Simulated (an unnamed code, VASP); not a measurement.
**One calculation of Lu, two programs**

```
CELL_PARAMETERS angstrom
3.05102 0.00000 0.00000
0.00000 3.05102 0.00000
0.00000 0.00000 3.05102
ATOMIC_POSITIONS crystal
Lu 0.00000 0.00000 0.00000
```

Alike in both runs: functional LDA; k mesh 10 × 10 × 10; occupations fermi-dirac, width 0.1 eV; no spin polarisation.

The unnamed code relaxed the structure, and its values are those at the end. VASP's run is a single point on that final structure, the one shown.

|  | VASP | unnamed code |
| --- | --- | --- |
| version | VASP 6.6.1 | unnamed code |
| potentials or method | VASP PAW PBE potentials, release 64 (Lu) | plane waves (420 eV) with PAW, scalar-relativistic |
| plane-wave cutoff (eV) | 520 | 420 |
| valence electrons in the cell | 25 | 25 |

VASP gave:

- pressure (GPa): 0.1

Question: Which values does the unnamed code return?

Answer: Pressure (GPa): 0.0.

VASP's potentials were made for PBE, not for LDA, and the unnamed code warns of the same on its side. LDA's correlation is that of Perdew and Zunger in VASP and of Perdew and Wang (1992) in the unnamed code.

Spin-orbit coupling is off throughout.
